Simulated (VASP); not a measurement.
**BiS: single point with PBE**

BiS:

```
CELL_PARAMETERS angstrom
0.00000 3.19998 3.19998
3.19998 0.00000 3.19998
3.19998 3.19998 0.00000
ATOMIC_POSITIONS crystal
Bi 0.00000 0.00000 0.00000
S 0.25000 0.25000 0.25000
```

```json
{
  "Program": "VASP 6.6.1",
  "Task": "single point",
  "Functional": "PBE",
  "Potentials or basis": "VASP PAW PBE potentials, release 64 (Bi_d, S)",
  "Cutoff": "500 eV",
  "k mesh": "9 × 9 × 9",
  "Occupations": "fermi-dirac, width 0.1 eV",
  "Spin": "no spin polarisation"
}
```

```yaml
Pressure: 2.7 GPa
Band_gap_on_the_k_mesh: zero (an odd number of electrons rules out a gap without spin polarisation)
```

Levels at points of the mesh, in eV from the Fermi level:
```tsv
k point	band 7	band 8	band 9	band 10	band 11	band 12	band 13	band 14	band 15	band 16
(0.00, 0.00, 0.00)	-8.91	-3.73	-3.73	-3.73	0.04	0.04	0.04	3.45	6.91	6.91
```

Wall time 74 s on 1 thread of Intel Xeon 8259CL, with other jobs on the host, peak memory 0.22 GiB.

Caveat: spin-orbit coupling is left out, which moves the levels of the heavy elements; an odd number of electrons without spin polarisation forces a metal; a magnetic or distorted state may lie lower.
